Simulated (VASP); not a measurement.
Write the native input for VASP 6.6.1 that does the following.

* Task: relaxation of cell and atoms
* Functional: LDA
* Potentials or basis: VASP PAW LDA potentials, release 64 (Cu)
* Cutoff: 600 eV
* k mesh: 16 × 16 × 16
* Occupations: fermi-dirac, width 0.15 eV
* Spin: no spin polarisation
* Dipole correction: no
* Further INCAR settings: ALGO = Normal; EDIFF = 1e-07; IBRION = 2; EDIFFG = -0.001; NSW = 80; ISIF = 3

The structure of Cu lies in POSCAR:

```
Cu
1.0
   -1.3978948928      1.3978948928      1.3978948928
    1.3978948928     -1.3978948928      1.3978948928
    1.3978948928      1.3978948928     -1.3978948928
Cu
1
Direct
    0.0000000000      0.0000000000      0.0000000000
```

This isn't the form of Cu at room conditions, which is fcc.

These files were run (other wordings do the same):

INCAR

```
SYSTEM = Cu
ALGO = Normal ; EDIFF = 1E-7
EDIFFG = -0.001 ; ENCUT = 600
GGA = CA ; GGA_COMPAT = .FALSE.
IBRION = 2 ; ISIF = 3
ISMEAR = -1 ; LASPH = .TRUE.
LCHARG = .FALSE. ; LREAL = .FALSE.
LWAVE = .FALSE. ; NELM = 120
NELMIN = 4 ; NSW = 80
PREC = Accurate ; SIGMA = 0.15
```

KPOINTS

```
k-points
0
G
  16 16 16
  0 0 0
```

Potentials or basis: VASP PAW LDA potentials, release 64 (Cu).

Command:

```console
$ cat potpaw_LDA.64/Cu/POTCAR > POTCAR
$ mpirun -np 1 vasp_std > vasp.out
```

It gave:

The relaxed volume is 10.99 Å³/atom, the relaxed cell is a = 2.426 Å, b = 2.426 Å, c = 2.426 Å, α = 109.47°, β = 109.47°, γ = 109.47° and the space group after relaxing (to 0.1 Å) is Im-3m (No. 229). The energy gained by relaxing is 0.2 meV/atom, the ionic steps are 3 and the pressure after relaxing is 0.0 GPa. The band gap on the k mesh is zero (an odd number of electrons rules out a gap without spin polarisation).

Run time: 18 s on 1 thread of Intel Xeon 8481C, with other jobs on the host, peak memory 0.13 GiB.
